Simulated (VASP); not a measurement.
Write the native input for VASP 6.6.1 that does the following.

| Property | Result |
| --- | --- |
| Task | single point |
| Functional | HSE06 |
| Potentials or basis | VASP PAW PBE potentials, release 64 (Ta_pv) |
| Cutoff | 520 eV |
| k mesh | 6 × 6 × 4 |
| Occupations | fermi-dirac, width 0.05 eV |
| Spin | no spin polarisation |
| Dipole correction | no |
| Grid for exact exchange (PRECFOCK) | Normal |
| Further INCAR settings | ALGO = Normal; EDIFF = 1e-07; NBANDS = 18 |
| Share of exact exchange | 0.25 |
| Screening parameter | 0.2079 1/Å |

Crystal: Ta.

```
CELL_PARAMETERS angstrom
2.90037 0.00000 0.00000
-1.45019 2.51180 0.00000
0.00000 0.00000 5.16627
ATOMIC_POSITIONS crystal
Ta 0.33333 0.66667 0.25000
Ta 0.66667 0.33333 0.75000
```

This isn't the form of Ta at room conditions, which is bcc.

One way to write it, as run:

POSCAR

```
Ta
1.0
    2.9003720726      0.0000000000      0.0000000000
   -1.4501860363      2.5117958953      0.0000000000
    0.0000000000      0.0000000000      5.1662740000
Ta
2
Direct
    0.3333333333      0.6666666667      0.2500000000
    0.6666666667      0.3333333333      0.7500000000
```

INCAR.step1

```
PREC     = Accurate       # precision mode
ENCUT    = 520            # plane-wave cutoff, eV
EDIFF    = 1E-5           # SCF threshold, eV
ISMEAR   = -1             # smearing method
SIGMA    = 0.05           # smearing width, eV
LREAL    = False          # projectors in reciprocal space
LASPH    = True           # aspherical terms in the spheres
NELM     = 100            # most SCF steps
ALGO     = Normal         # electronic algorithm
ISIF     = 2              # what is computed and relaxed
LWAVE    = True           # write WAVECAR
LCHARG   = False          # write CHGCAR
GGA      = PE             # functional
NBANDS   = 18             # bands
```

INCAR.step2

```
PREC     = Accurate       # precision mode
ENCUT    = 520            # plane-wave cutoff, eV
EDIFF    = 1E-7           # SCF threshold, eV
ISMEAR   = -1             # smearing method
SIGMA    = 0.05           # smearing width, eV
LREAL    = False          # projectors in reciprocal space
LASPH    = True           # aspherical terms in the spheres
NELM     = 100            # most SCF steps
ALGO     = Normal         # electronic algorithm
ISIF     = 2              # what is computed and relaxed
LWAVE    = False          # write WAVECAR
LCHARG   = False          # write CHGCAR
GGA      = PE             # functional
LHFCALC  = True           # exact exchange
HFSCREEN = 0.2079         # screening, 1/A
PRECFOCK = Normal       
ISTART   = 1            
NBANDS   = 18             # bands
```

KPOINTS

```
regular mesh
0
Gamma
  6 6 4
```

Potentials or basis: VASP PAW PBE potentials, release 64 (Ta_pv).

Run with:

```console
$ cat potpaw_PBE.64/Ta_pv/POTCAR > POTCAR
$ cp INCAR.step1 INCAR
$ mpirun -np 1 vasp_std > vasp.out
$ cp INCAR.step2 INCAR
$ mpirun -np 1 vasp_std > vasp.out
```

Results of the run:

The pressure is -4.0 GPa. The band gap on the k mesh is zero (bands 11 and 12 overlap by 2.41 eV).

Caveat: the k points lie up to 0.42 Å⁻¹ apart, too coarse for converged energies and pressures of a metal; the PAW data sets were made with another functional, which shifts forces and pressure a little; spin-orbit coupling is left out, which moves the levels of the heavy elements.

Run time: 41 min on 1 thread of Intel(R) Xeon(R) 6975P-C (Granite Rapids), on a shared host, peak memory 0.27 GiB.
